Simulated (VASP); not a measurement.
# MoWSeS3 (an interface model) in VASP: single point with PBEsol+D3(BJ)

Aim: the single point of MoWSeS3 (an interface model) with PBEsol+D3(BJ).

All numbers are computed with VASP 6.6.1; they aren't measurements. Logs are shortened: lines on timing, memory, paths and dates and some standing lists are left out, and cuts for length are marked.

### Step 1. The cell of the first run

The cell holds layers of an interface, 6 atoms: a = 3.117 Å, b = 3.117 Å, c = 24.520 Å, α = 90.00°, β = 90.00°, γ = 120.00°.

### Step 2. Single point, PBEsol+D3(BJ)

File INCAR:

```
  ALGO = Normal
  DIPOL = 0.5 0.5 0.499
  EDIFF = 1E-6
  ENCUT = 400
  GGA = PS
  GGA_COMPAT = False
  IDIPOL = 3
  ISIF = 2
  ISMEAR = 0
  IVDW = 12
  LASPH = True
  LCHARG = False
  LDIPOL = True
  LREAL = False
  LWAVE = False
  NBANDS = 35
  NELM = 120
  NELMDL = -8
  PREC = Accurate
  SIGMA = 0.04
```

File KPOINTS:

```
k-points
0
Gamma
  12 12 1
```

File POSCAR:

```
MoWSeS3
1.0
    3.1168882310      0.0000000000      0.0000000000
   -1.5584441155      2.6993043888      0.0000000000
    0.0000000000      0.0000000000     24.5200000000
S Mo W Se
3 1 1 1
Direct
    0.6666666667      0.3333333333      0.3141496458
    0.6666666667      0.3333333333      0.4414941064
    0.0000000000      0.0000000000      0.5535283833
    0.3333333333      0.6666666667      0.3779495987
    0.3333333333      0.6666666667      0.6171103045
    0.0000000000      0.0000000000      0.6880191848
```

Potentials or basis: VASP PAW PBE potentials, release 64 (S, Mo_sv, W_sv, Se).

Run with:

```
$ cat potpaw_PBE.64/S/POTCAR potpaw_PBE.64/Mo_sv/POTCAR potpaw_PBE.64/W_sv/POTCAR potpaw_PBE.64/Se/POTCAR > POTCAR
$ mpirun -np 1 vasp_std > vasp.out
```

OUTCAR:

```text
EDIFF = 1E-6
   ENCUT = 400
   GGA = PS
   ISIF = 2
   ISMEAR = 0
   IVDW = 12
   LASPH = True
   LREAL = False
   NELM = 120
   NELMDL = -8
   PREC = Accurate
 IVDW          = 12

 ion  position               nearest neighbor table
   1  0.667  0.333  0.314-   4 2.38   4 2.38   4 2.38
   2  0.667  0.333  0.441-   4 2.38   4 2.38   4 2.38
   3  0.000  0.000  0.554-   5 2.38   5 2.38   5 2.38
   4  0.333  0.667  0.378-   2 2.38   2 2.38   2 2.38   1 2.38   1 2.38   1 2.38
   5  0.333  0.667  0.617-   3 2.38   3 2.38   3 2.38   6 2.50   6 2.50   6 2.50
   6  0.000  0.000  0.688-   5 2.50   5 2.50   5 2.50

  LATTYP: Found a hexagonal cell.
 ALAT       =     3.1168882310
 C/A-ratio  =     7.8668204256

  Lattice vectors:

 A1 = (   3.1168882310,   0.0000000000,   0.0000000000)
 A2 = (  -1.5584441155,   2.6993043888,   0.0000000000)
 A3 = (   0.0000000000,   0.0000000000,  24.5200000000)

Analysis of symmetry for initial positions (statically):
=====================================================================
 Subroutine PRICEL returns:
 Original cell was already a primitive cell.

 Routine SETGRP: Setting up the symmetry group for a
 hexagonal supercell.

 Subroutine GETGRP returns: Found  6 space group operations
 (whereof  6 operations were pure point group operations)
 out of a pool of 24 trial point group operations.

The static configuration has the point symmetry C_3v.

Analysis of symmetry for dynamics (positions and initial velocities):
=====================================================================
 Subroutine PRICEL returns:
 Original cell was already a primitive cell.

 Routine SETGRP: Setting up the symmetry group for a
 hexagonal supercell.

 Subroutine GETGRP returns: Found  6 space group operations
 (whereof  6 operations were pure point group operations)
 out of a pool of 24 trial point group operations.

The dynamic configuration has the point symmetry C_3v.

 Subroutine INISYM returns: Found  6 space group operations
 (whereof  6 operations are pure point group operations),
 and found     1 'primitive' translations

----------------------------------------------------------------------------------------

                                     Primitive cell

  volume of cell :     206.2973

  direct lattice vectors                    reciprocal lattice vectors
     3.116888231  0.000000000  0.000000000     0.320832807  0.185232907  0.000000000
    -1.558444115  2.699304389  0.000000000     0.000000000  0.370465815  0.000000000
     0.000000000  0.000000000 24.520000000     0.000000000  0.000000000  0.040783034

  length of vectors
     3.116888231  3.116888231 24.520000000     0.370465815  0.370465815  0.040783034

  position of ions in fractional coordinates (direct lattice)
     0.666666667  0.333333333  0.314149646
     0.666666667  0.333333333  0.441494106
     0.000000000  0.000000000  0.553528383
     0.333333333  0.666666667  0.377949599
     0.333333333  0.666666667  0.617110305
     0.000000000  0.000000000  0.688019185

  ion indices of the primitive-cell ions
   primitive index   ion index
                 1           1
                 2           2
                 3           3
                 4           4
                 5           5
                 6           6

----------------------------------------------------------------------------------------

 KPOINTS: k-points

Automatic generation of k-mesh.
 Grid dimensions read from file:
 generate k-points for:   12   12    1

 Generating k-lattice:

  Cartesian coordinates                     Fractional coordinates (reciprocal lattice)
     0.026736067  0.015436076  0.000000000     0.083333333  0.000000000  0.000000000
     0.000000000  0.030872151  0.000000000     0.000000000  0.083333333  0.000000000
     0.000000000  0.000000000  0.040783034     0.000000000  0.000000000  1.000000000

  Length of vectors
     0.030872151  0.030872151  0.040783034

  Shift w.r.t. Gamma in fractional coordinates (k-lattice)
     0.000000000  0.000000000  0.000000000

 Subroutine IBZKPT returns following result:
 ===========================================

 Found     19 irreducible k-points:

 Following reciprocal coordinates:
            Coordinates               Weight
  0.000000  0.000000  0.000000      1.000000
  0.083333  0.000000  0.000000      6.000000
  0.166667  0.000000  0.000000      6.000000
  0.250000 -0.000000  0.000000      6.000000
  0.333333 -0.000000  0.000000      6.000000
  0.416667 -0.000000  0.000000      6.000000
[... 11 lines left out ...]
  0.333333  0.250000  0.000000     12.000000
  0.333333  0.333333  0.000000      2.000000
   k-points           NKPTS =     19   k-points in BZ     NKDIM =     19   number of bands    NBANDS=     35
   number of dos      NEDOS =    301   number of ions     NIONS =      6
   total plane-waves  NPLWV =  64000
   dimension x,y,z NGX =    20 NGY =   20 NGZ =  160
   dimension x,y,z NGXF=    40 NGYF=   40 NGZF=  320
   ions per type =               3   1   1   1
   NGX,Y,Z   is equivalent  to a cutoff of  10.67, 10.67, 10.85 a.u.
   NGXF,Y,Z  is equivalent  to a cutoff of  21.33, 21.33, 21.70 a.u.
 SYSTEM =  unknown system
   PREC   = accura    normal or accurate (medium, high low for compatibility)
   ISTART =      0    job   : 0-new  1-cont  2-samecut
   ICHARG =      2    charge: 1-file 2-atom 10-const
   ISPIN  =      1    spin polarized calculation?
   LNONCOLLINEAR =      F non collinear calculations
   LSORBIT =      F    spin-orbit coupling
   LASPH  =      T    aspherical Exc in radial PAW
   ENCUT  =  400.0 eV  29.40 Ry    5.42 a.u.   5.08  5.08 39.99*2*pi/ulx,y,z
   NELM   =    120;   NELMIN=  2; NELMDL= -8     # of ELM steps
   EDIFF  = 0.1E-05   stopping-criterion for ELM
   LREAL  =      F    real-space projection
   EDIFFG = 0.1E-04   stopping-criterion for IOM
   NSW    =      0    number of steps for IOM
   IBRION =     -1    ionic relax: 0-MD 1-quasi-New 2-CG
   NFREE  =      0    steps in history (QN), initial steepest desc. (CG)
   ISIF   =      2    stress and relaxation
   ISYM   =      2    0-nonsym 1-usesym 2-fastsym
   POTIM  = 0.5000    time-step for ionic-motion
   TEBEG  =    0.0;   TEEND  =   0.0 temperature during run
   PSTRESS=    0.0 pullay stress
   NELECT =      52.0000    total number of electrons
   NUPDOWN=      -1.0000    fix difference up-down
   EMIN   =  10.00;   EMAX   =-10.00  energy-range for DOS
   EFERMI =   0.00;   METHOD = LEGACY
   ISMEAR =     0;   SIGMA  =   0.04  broadening in eV -4-tet -1-fermi 0-gaus
   EFERMI_NEDOS =   21; number of points for ismear=-14 and -15
   IALGO  =     38    algorithm
   IMIX   =      4    mixing-type and parameters
     AMIX     =   0.40;   BMIX     =  1.00
     AMIX_MAG =   1.60;   BMIX_MAG =  1.00
  volume/ion in A,a.u.               =      34.38       232.03
  Fermi-wavevector in a.u.,A,eV,Ry     =   1.034137  1.954236 14.550607  1.069439
  Thomas-Fermi vector in A             =   2.168418
   LORBIT       =      0    0 simple, 1 ext, 2 COOP (PROOUT), +10 PAW based schemes
   GGA     = PS    functional components
   LHFCALC =     F    Hartree Fock is set to
   AEXX    =    0.0000 exact exchange contribution
   IVDW    =    12    specifies the selected vdW correction
   LEPSILON=     F    determine dielectric tensor
   LRPA    =     F    only Hartree local field effects (RPA)
 non-spin polarized calculation
 Gauss-broadening in eV      SIGMA  =   0.04
  energy-cutoff  :      400.00
  volume of cell :      206.30
 maximum number of plane-waves:      3773
   NGX = 11   NGY = 11   NGZ = 79

 dipolmoment           0.000000      0.000000      0.000031 electrons x Angstroem

 number of electron      51.9999998 magnetization

 dipolmoment           0.000000      0.000000     -0.034602 electrons x Angstroem

 Free energy of the ion-electron system (eV)
  ---------------------------------------------------
  ext. energy  EPLUGINS =         0.00000000
  ---------------------------------------------------
  free energy    TOTEN  =       -47.50545444 eV

  energy without entropy =      -47.50545444  energy(sigma->0) =      -47.50545444

 E-fermi :   1.8455     XC(G=0):  -6.0891

 val. band max:        1.5571502788   @ k =   0.0000   0.0000   0.0000
 cond. band min:       2.5722178063   @ k =   0.1667   0.1667   0.0000
 fundamental gap:      1.0150675274
 Fermi energy:         1.8455371237

 k-point     1 :       0.0000    0.0000    0.0000
  band No.  band energies     occupation
      1     -72.7490      2.00000
      2     -59.8221      2.00000
      3     -37.1026      2.00000
      4     -36.8144      2.00000
      5     -36.8144      2.00000
      6     -34.0597      2.00000
[... 27 lines left out ...]
     34       4.5868      0.00000
     35       5.5662      0.00000

 k-point     2 :       0.0833    0.0000    0.0000
  band No.  band energies     occupation
      1     -72.7474      2.00000
      2     -59.8187      2.00000
      3     -37.0973      2.00000
      4     -36.8431      2.00000
      5     -36.8210      2.00000
      6     -34.0534      2.00000
[... 27 lines left out ...]
     34       4.6282      0.00000
     35       5.7730      0.00000

 k-point     3 :       0.1667    0.0000    0.0000
  band No.  band energies     occupation
      1     -72.7432      2.00000
      2     -59.8096      2.00000
      3     -37.0827      2.00000
      4     -36.9207      2.00000
      5     -36.8390      2.00000
      6     -34.0359      2.00000
[... 27 lines left out ...]
     34       5.0404      0.00000
     35       6.2210      0.00000
[... 533 lines left out ...]
 k-point    18 :       0.3333    0.2500    0.0000
  band No.  band energies     occupation
      1     -72.7240      2.00000
      2     -59.7671      2.00000
      3     -37.1570      2.00000
      4     -37.0334      2.00000
      5     -37.0151      2.00000
      6     -34.1487      2.00000
[... 27 lines left out ...]
     34       6.5189      0.00000
     35       6.9473      0.00000

 k-point    19 :       0.3333    0.3333    0.0000
  band No.  band energies     occupation
      1     -72.7232      2.00000
      2     -59.7654      2.00000
      3     -37.1228      2.00000
      4     -37.0851      2.00000
      5     -37.0124      2.00000
      6     -34.1134      2.00000
[... 27 lines left out ...]
     34       6.8029      0.00000
     35       6.8826      0.00000

------------------------ aborting loop because EDIFF is reached ----------------------------------------

 vacuum level on the upper side and lower side of the slab       (xc-potential included)        -0.505         0.197

 Edisp (eV)   -2.05814

 E8    (eV) :    -1.3540

  FORCE on cell =-STRESS in cart. coord.  units (eV):
  Direction    XX          YY          ZZ          XY          YZ          ZX
  --------------------------------------------------------------------------------------
  -------------------------------------------------------------------------------------
  Total       2.10701     2.10701     0.01942     0.00000    -0.00000     0.00000
  in kB      16.36380    16.36380     0.15081     0.00000    -0.00000     0.00000
  external pressure =       10.96 kB  Pullay stress =        0.00 kB

 VOLUME and BASIS-vectors are now :
 -----------------------------------------------------------------------------
  energy-cutoff  :      400.00
  volume of cell :      206.30
      direct lattice vectors                 reciprocal lattice vectors
     3.116888231  0.000000000  0.000000000     0.320832807  0.185232907  0.000000000
    -1.558444115  2.699304389  0.000000000     0.000000000  0.370465815  0.000000000
     0.000000000  0.000000000 24.520000000     0.000000000  0.000000000  0.040783034

 POSITION                                       TOTAL-FORCE (eV/Angst)
 -----------------------------------------------------------------------------------
      1.55844      0.89977      7.70295        -0.000000      0.000000     -0.001500
      1.55844      0.89977     10.82544         0.000000     -0.000000      0.000665
      0.00000      0.00000     13.57252        -0.000000     -0.000000     -0.020965
     -0.00000      1.79954      9.26732        -0.000000      0.000000     -0.003660
     -0.00000      1.79954     15.13154         0.000000     -0.000000     -0.043548
      0.00000      0.00000     16.87023        -0.000000     -0.000000      0.069008
 -----------------------------------------------------------------------------------
    total drift:                                0.000001     -0.000001      0.000033

  FREE ENERGIE OF THE ION-ELECTRON SYSTEM (eV)
  ---------------------------------------------------
  free  energy   TOTEN  =       -49.5635962468 eV

  energy  without entropy=      -49.5635962468  energy(sigma->0) =      -49.56359625

 vacuum level on the upper side and lower side of the slab         5.967         6.685
```

Wall time 2.6 min (1 thread of Intel Xeon (Emerald Rapids), shared host); peak memory 0.3 GiB.

What came out:

```yaml
Free_energy: -49.5636 eV
Largest_force: 0.069 eV/Å
Band_gap_on_the_k_mesh: 1.01 eV (least direct gap 1.72 eV)
Dispersion_energy_per_atom: -0.343 eV
```

Forces in eV/Å, atoms in the order of the input:
```
S    0.000  0.000 -0.002
S    0.000  0.000  0.001
S    0.000  0.000 -0.021
Mo   0.000  0.000 -0.004
W    0.000  0.000 -0.044
Se   0.000  0.000  0.069
```

Levels at points of the mesh, in eV from the valence-band top:
```tsv
k point	band 24	band 25	band 26	band 27	band 28	band 29
(0.00, 0.00, 0.00)	-1.50	-1.22	0.00	2.20	2.20	2.47
(0.50, 0.00, 0.00)	-1.59	-1.25	-1.20	1.78	2.27	2.59
```

Caveat: the PAW data sets were made with another functional, which shifts forces and pressure a little; spin-orbit coupling is left out, which moves the levels of the heavy elements.
